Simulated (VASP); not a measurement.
The system is AlFe3B.

```xyz
5
Lattice="3.8223 0.0000 0.0000 0.0000 3.8223 0.0000 0.0000 0.0000 3.8223" Properties=species:S:1:pos:R:3 pbc="T T T"
Al    1.9112    1.9112    1.9112
Fe    1.9112    0.0000    0.0000
Fe    0.0000    1.9112    0.0000
Fe    0.0000    0.0000    1.9112
B     0.0000    0.0000    0.0000
```

Base run:

| Quantity | Value |
| --- | --- |
| Program | VASP 6.6.1 |
| Functional | r2SCAN |
| Potentials or basis | VASP PAW PBE potentials, release 64 (Al, Fe, B) |
| Cutoff | 520 eV |
| k mesh | 10 × 10 × 10 |
| Occupations | gaussian, width 0.1 eV |
| Spin | no spin polarisation |

Its results: band gap on the k mesh zero (bands 15 and 16 overlap by 0.19 eV); pressure -12.0 GPa.

The run is repeated on the same cell with these changes: functional from r2SCAN to PBE. What comes out?

Band gap on the k mesh zero (bands 15 and 16 overlap by 0.17 eV); pressure -6.4 GPa.

Caveats: the cell stands under tension; the run has no spin polarisation; the PAW data sets were made with another functional, which shifts forces and pressure a little (at least some runs).

Wall-clock times with 5 atoms in the input: PBE single point, 34 s; r2SCAN single point, 2.1 min. They ran on one MPI rank of Intel Xeon 6975P-C (Granite Rapids). Launch command: `mpirun -np 1 vasp_std > vasp.out`. This isn't a like-for-like benchmark. The hosts were shared, so the times are rough.
